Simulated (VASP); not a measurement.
Crystal: Si4BN3.

```
Si B N
1.0
    -0.00902   -0.01173    5.04276
     5.92365   -0.04967   -0.01047
    -0.06102    7.13634   -0.01674
Si B N
8 2 6
Cartesian
  -0.1370 0.5196 4.7185
  6.0926 6.3205 2.1412
  3.9819 5.1903 4.2721
  1.5896 5.1756 4.4897
  2.9589 6.2892 1.7907
  3.3867 0.9205 4.3908
  4.7064 1.6525 1.4878
  0.9734 2.1537 1.8237
  -0.1167 5.7884 -0.1942
  2.8934 1.1752 2.7835
  2.8618 6.5457 0.0556
  1.7593 5.4715 2.4213
  4.2172 5.5102 2.7566
  0.0423 0.7421 2.5111
  1.2357 1.6963 -0.1385
  4.4683 1.5089 -0.0162
```

| Property | Result |
| --- | --- |
| Program | VASP 6.6.1 |
| Task | relaxation of cell and atoms |
| Functional | PBE |
| Potentials or basis | VASP PAW PBE potentials, release 64 (Si, B, N) |
| Cutoff | 600 eV |
| k mesh | 4 × 2 × 2 |
| Occupations | gaussian, width 0.1 eV |
| Spin | no spin polarisation |

At the start: pressure 19.2 GPa; volume 13.32 Å³/atom.

Question: Where does the relaxation end?

Answer: Over 31 steps the energy falls by 881.6 meV/atom and the volume is 13.20 Å³/atom (-1.0 %); space group P1 (No. 1, to 0.1 Å) before, Pm (No. 6, to 0.1 Å).

Step by step:
```tsv
step	energy change (eV)	largest force (eV/Å)	pressure (GPa)	volume (Å³)
1	0.0000	21.8175	19.24	213.16
2	-0.8476	7.3444	-12.27	265.45
3	-3.0419	6.3867	-12.26	256.58
4	-4.7693	5.6596	-11.88	249.45
5	-7.7426	7.1920	-6.75	230.94
6	-7.7721	7.2930	-4.36	227.12
7	-11.7939	3.9032	-5.82	221.79
8	-11.8479	3.6250	-6.38	222.38
9	-12.8169	5.1676	6.11	206.14
10	-13.2356	3.0008	0.32	211.48
11	-13.8079	1.6163	1.15	209.71
12	-13.8152	1.3243	0.97	209.89
13	-13.9869	0.8253	-0.52	211.25
14	-13.9889	0.7859	-0.40	211.12
15	-14.0520	0.4142	0.15	210.67
16	-14.0539	0.5321	0.28	210.58
17	-14.0807	0.3013	0.09	210.93
18	-14.0810	0.3062	0.07	210.97
19	-14.0947	0.1632	-0.26	211.28
20	-14.0950	0.1737	-0.31	211.33
21	-14.1004	0.1241	0.10	210.80
22	-14.1004	0.1341	0.12	210.76
23	-14.1029	0.0827	0.09	210.81
24	-14.1031	0.0991	0.09	210.82
25	-14.1045	0.0595	-0.05	211.05
26	-14.1046	0.0600	-0.06	211.07
27	-14.1052	0.0419	0.03	211.04
28	-14.1052	0.0413	0.03	211.04
29	-14.1054	0.0320	0.01	211.10
30	-14.1054	0.0276	0.01	211.09
31	-14.1055	0.0161	0.01	211.13
```

Final structure:
```
CELL_PARAMETERS angstrom
0.00024 0.04366 5.05799
5.86154 0.01056 0.00063
0.01081 7.12187 0.06077
ATOMIC_POSITIONS crystal
Si 0.87348 0.99977 0.09264
Si 0.39504 0.00055 0.85174
Si 0.86150 0.70468 0.72858
Si 0.86144 0.29755 0.72797
Si 0.37793 0.50025 0.90729
Si 0.88807 0.49951 0.14831
Si 0.34852 0.79530 0.27187
Si 0.34847 0.20240 0.27177
B 0.00999 0.00088 0.81545
B 0.50121 0.49920 0.18449
N 0.01396 0.50037 0.90541
N 0.51791 0.26909 0.78229
N 0.51798 0.73241 0.78264
N 0.50937 0.99960 0.09463
N 0.00754 0.23075 0.21757
N 0.00761 0.76770 0.21735
```

Caveat: the k points lie up to 0.54 Å⁻¹ apart in the final cell.

Run time: the PBE cell relaxation behind this (16 atoms in its input) took 24 min of wall time on one MPI rank of Intel Xeon 6975P-C (Granite Rapids). Command: `mpirun -np 1 vasp_std > vasp.out`. The host was shared, so the time is rough.
